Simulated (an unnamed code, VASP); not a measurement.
# One calculation of YMnI5, two programs

```
Y Mn I
1.0
     5.17408    0.00000    0.00000
     0.00000    5.17408    0.00000
     0.00000    0.00000    8.82993
Y Mn I
1 1 5
Cartesian
  0.0000 0.0000 0.0000
  0.0000 0.0000 4.4150
  0.0000 2.5870 2.5910
  0.0000 2.5870 6.2389
  2.5870 0.0000 6.2389
  2.5870 0.0000 2.5910
  2.5870 2.5870 0.0000
```

Change from the starting cell: species swapped into the YbIn5Co type (P4/mmm, No. 123).

Alike in both runs: functional PBE; k mesh 8 × 8 × 4; occupations gaussian, width 0.1 eV; collinear spin.

The unnamed code relaxed the structure, and its values are those at the end. VASP's run is a single point on that final structure, the one shown.

|  | VASP | unnamed code |
| --- | --- | --- |
| version | VASP 6.6.1 | unnamed code |
| potentials or method | VASP PAW PBE potentials, release 64 (Y_sv, Mn_pv, I) | scalar-relativistic, plane waves, PAW |
| plane-wave cutoff (eV) | 520 | 420 |
| valence electrons in the cell | 59 | 111 |

```tsv
	VASP	unnamed code	unnamed code less VASP
gap on the k mesh at the Fermi level (eV)	none	none	-
pressure (GPa)	0.0	0.0	+0.01
net moment per atom (μB)	0.72	0.72	0.000
size of the moment on the site where the two differ most (μB)	4.36	4.52	+0.167
```

Site moments also hang on the region over which each program counts them. A gap of «none» marks a metal or a gap that the smearing closes. VASP's potentials hold 59 valence electrons a cell and the unnamed code's 111, so a difference there can come from the potentials and not from the codes.

Spin-orbit coupling is off throughout.

Time and hardware:

- unnamed code: 8.5 min of wall time on 1 thread of an Arm Neoverse V2, started by `dft run input.yaml --threads 1 --pin off --max-ram 2560MiB --backend cpu --events-out ev --progress --plain --runs-dir out`.

Each run was timed once on a host shared with other jobs, which can slow it. The unnamed code's time covers its whole relaxation, of 4 steps. The unnamed code was a development build. These times show the scale of the cost.
